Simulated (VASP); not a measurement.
# SiW2 (Fd-3m) in VASP: further runs, part 2 of 2

VASP 6.6.1. The steps go on from the part before.

## (3) Relaxation of cell and atoms, PBE

This run uses another cell than the first one, of 16.69 Å³/atom.

The input, INCAR:

```
SYSTEM = SiW2
ALGO = Normal
EDIFF = 1E-7
EDIFFG = -0.08
ENCUT = 500
GGA = PE
GGA_COMPAT = .FALSE.
IBRION = 2
ISIF = 3
ISMEAR = 0
LASPH = .TRUE.
LCHARG = .FALSE.
LREAL = .FALSE.
LWAVE = .FALSE.
NELM = 120
NELMIN = 4
NSW = 36
PREC = Accurate
SIGMA = 0.2
```

The input, KPOINTS:

```
k-points
0
G
  4 4 4
  0 0 0
```

The input, POSCAR:

```
SiW2
1.0
    0.0000000000      3.6856786400      3.6856786400
    3.6856786400      0.0000000000      3.6856786400
    3.6856786400      3.6856786400      0.0000000000
Si W
2 4
Direct
    0.5000000000      0.5000000000      0.5000000000
    0.7500000000      0.7500000000      0.7500000000
    0.1250000000      0.1250000000      0.1250000000
    0.6250000000      0.1250000000      0.1250000000
    0.1250000000      0.6250000000      0.1250000000
    0.1250000000      0.1250000000      0.6250000000
```

Potentials or basis: VASP PAW PBE potentials, release 64 (Si, W_sv).

Command:

```console
cat potpaw_PBE.64/Si/POTCAR potpaw_PBE.64/W_sv/POTCAR > POTCAR
mpirun -np 1 vasp_std > vasp.out
```

OUTCAR:

```text
SYSTEM = SiW2
   EDIFF = 1E-7
   EDIFFG = -0.08
   ENCUT = 500
   GGA = PE
   IBRION = 2
   ISIF = 3
   ISMEAR = 0
   LASPH = .TRUE.
   LREAL = .FALSE.
   NELM = 120
   NELMIN = 4
   NSW = 36
   PREC = Accurate

 ion  position               nearest neighbor table
   1  0.500  0.500  0.500-   5 3.06   6 3.06   4 3.06   6 3.06   3 3.06   3 3.06   3 3.06   4 3.06
                             5 3.06   4 3.06   5 3.06   6 3.06
   2  0.750  0.750  0.750-   4 3.06   6 3.06   5 3.06   6 3.06   3 3.06   4 3.06   3 3.06   5 3.06
                             3 3.06   4 3.06   5 3.06   6 3.06
   3  0.125  0.125  0.125-   4 2.61   5 2.61   6 2.61   6 2.61   5 2.61   4 2.61   1 3.06   2 3.06
                             1 3.06   2 3.06   1 3.06   2 3.06
   4  0.625  0.125  0.125-   3 2.61   6 2.61   5 2.61   3 2.61   5 2.61   6 2.61   2 3.06   1 3.06
                             2 3.06   1 3.06   1 3.06   2 3.06
   5  0.125  0.625  0.125-   3 2.61   6 2.61   3 2.61   4 2.61   6 2.61   4 2.61   1 3.06   2 3.06
                             2 3.06   1 3.06   1 3.06   2 3.06
   6  0.125  0.125  0.625-   3 2.61   3 2.61   4 2.61   5 2.61   5 2.61   4 2.61   1 3.06   2 3.06
                             1 3.06   2 3.06   1 3.06   2 3.06

  LATTYP: Found a face centered cubic cell.
 ALAT       =     7.3713572800

  Lattice vectors:

 A1 = (   0.0000000000,   3.6856786400,   3.6856786400)
 A2 = (   3.6856786400,   0.0000000000,   3.6856786400)
 A3 = (   3.6856786400,   3.6856786400,   0.0000000000)

Analysis of symmetry for initial positions (statically):
=====================================================================
 Subroutine PRICEL returns:
 Original cell was already a primitive cell.

 Routine SETGRP: Setting up the symmetry group for a
 face centered cubic supercell.

 Subroutine GETGRP returns: Found 48 space group operations
 (whereof 24 operations were pure point group operations)
[... 152 lines left out ...]

 Free energy of the ion-electron system (eV)
  ---------------------------------------------------
  ext. energy  EPLUGINS =         0.00000000
  ---------------------------------------------------
  free energy    TOTEN  =       -58.01242432 eV

  energy without entropy =      -57.98102758  energy(sigma->0) =      -57.99672595

 E-fermi :  10.0262     XC(G=0): -12.3607

 val. band max:        9.9115555648   @ k =   0.5000   0.0000   0.0000
 cond. band min:      10.2457100579   @ k =  -0.2500   0.5000   0.2500
 fundamental gap:      0.3341544931
 Fermi energy:        10.0261949855

 k-point     1 :       0.0000    0.0000    0.0000
  band No.  band energies     occupation
      1     -64.1162      2.00000
      2     -63.8969      2.00000
      3     -63.8969      2.00000
      4     -63.8969      2.00000
      5     -29.6673      2.00000
      6     -28.8160      2.00000
[... 396 lines left out ...]
--------------------------------------- Ionic step        3  -------------------------------------------

 number of electron      64.0000009 magnetization

 Free energy of the ion-electron system (eV)
  ---------------------------------------------------
  ext. energy  EPLUGINS =         0.00000000
  ---------------------------------------------------
  free energy    TOTEN  =       -58.02827524 eV

  energy without entropy =      -57.99914476  energy(sigma->0) =      -58.01371000

 E-fermi :   9.7975     XC(G=0): -12.2815

 val. band max:        9.6640434407   @ k =   0.5000   0.0000   0.0000
 cond. band min:      10.0043932894   @ k =   0.5000   0.2500   0.0000
 fundamental gap:      0.3403498487
 Fermi energy:         9.7975423703

 k-point     1 :       0.0000    0.0000    0.0000
  band No.  band energies     occupation
      1     -64.3371      2.00000
      2     -64.1317      2.00000
      3     -64.1317      2.00000
      4     -64.1317      2.00000
      5     -29.8137      2.00000
      6     -29.0089      2.00000
[... 350 lines left out ...]
  FREE ENERGIE OF THE ION-ELECTRON SYSTEM (eV)
  ---------------------------------------------------
  free  energy   TOTEN  =       -58.0282752373 eV

  energy  without entropy=      -57.9991447612  energy(sigma->0) =      -58.01371000

 reached required accuracy - stopping structural energy minimisation
```

Wall time 1.9 min (1 thread of Intel Xeon 8481C, shared host); peak memory 0.25 GiB.

Results:

- Free energy: -58.0283 eV
- Relaxed volume: 16.96 Å³/atom
- Relaxed cell: a = 5.240 Å, b = 5.240 Å, c = 5.240 Å, α = 60.00°, β = 60.00°, γ = 60.00°
- Space group after relaxing (to 0.1 Å): Fd-3m (No. 227)
- Energy gained by relaxing: 2.6 meV/atom
- Ionic steps: 3
- Pressure after relaxing: 0.0 GPa
- Band gap on the k mesh: zero (bands 32 and 33 overlap by 2.74 eV)

The path:
```
step  energy change (eV)  largest force (eV/Å)  pressure (GPa)  volume (Å³)
   1              0.0000                0.0000            3.26       100.13
   2              0.0528                0.0000           -6.24       105.14
   3             -0.0159                0.0000           -0.03       101.73
```

Final structure:
```
CELL_PARAMETERS angstrom
0.00000 3.70518 3.70518
3.70518 0.00000 3.70518
3.70518 3.70518 0.00000
ATOMIC_POSITIONS crystal
Si 0.50000 0.50000 0.50000
Si 0.75000 0.75000 0.75000
W 0.12500 0.12500 0.12500
W 0.62500 0.12500 0.12500
W 0.12500 0.62500 0.12500
W 0.12500 0.12500 0.62500
```

Caveat: the k points lie up to 0.37 Å⁻¹ apart in the final cell, too coarse for converged energies and pressures of a metal; spin-orbit coupling is left out, which moves the levels of the heavy elements.

The gap in the log of VASP goes by the Fermi energy; the results here count the filled bands.